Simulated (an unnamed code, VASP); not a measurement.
## Two plane-wave programs on WF3

```
W F
1.0
     3.85523    0.00000    0.00000
     0.00000    3.85523    0.00000
     0.00000    0.00000    3.85523
W F
1 3
Cartesian
  1.9276 1.9276 1.9276
  1.9276 0.0000 0.0000
  0.0000 1.9276 0.0000
  0.0000 0.0000 1.9276
```

Alike in both runs: task relaxation of cell and atoms; functional PBE; k mesh 4 × 4 × 4; occupations gaussian, width 0.1 eV; collinear spin.

|  | VASP | unnamed code |
| --- | --- | --- |
| version | VASP 6.6.1 | unnamed code |
| potentials or method | VASP PAW PBE potentials, release 64 (W_sv, F) | scalar-relativistic, plane waves, PAW |
| plane-wave cutoff (eV) | 600 | 420 |
| valence electrons in the cell | 35 | 35 |

```csv
,VASP,unnamed code,unnamed code less VASP
"gap on the k mesh at the Fermi level, each at its own relaxed structure (eV)",none,none,-
net moment per atom (μB),0.69,0.69,0.000
size of the moment on the site where the two differ most (μB),2.31,1.86,-0.441
relaxed volume (Å³/atom),10.25,10.24,-0.012
relaxed length of the cell vector where the two differ most in proportion (Å),3.448,3.447,-0.0013
```

Site moments also hang on the region over which each program counts them. A gap of «none» marks a metal or a gap that the smearing closes. The unnamed code's warnings: no starting moments.

The k mesh is coarse, so the values compare programs but aren't converged. Spin-orbit coupling is off throughout. Noted on VASP's run: the volume moved by over 15 %; too few bands were computed for a metal, which touches its energy and stress.

How long it took:

|  | VASP | unnamed code |
| --- | --- | --- |
| wall time | not given | 57 s |
| run on | 1 core | 1 thread |
| processor | AMD EPYC 7R43 (Zen 3) | Intel Xeon at 2.5 GHz (Skylake/Cascade Lake) |
| launch command | `mpirun -np 1 vasp_std > vasp.out` | `dft run input.yaml --threads 1 --pin off --max-ram 2560MiB --backend cpu --events-out ev --progress --plain --runs-dir out` |

Each time is that of a single run on a shared host, so it is rough. The unnamed code's time covers its whole relaxation, of 8 steps. The unnamed code was a development build.
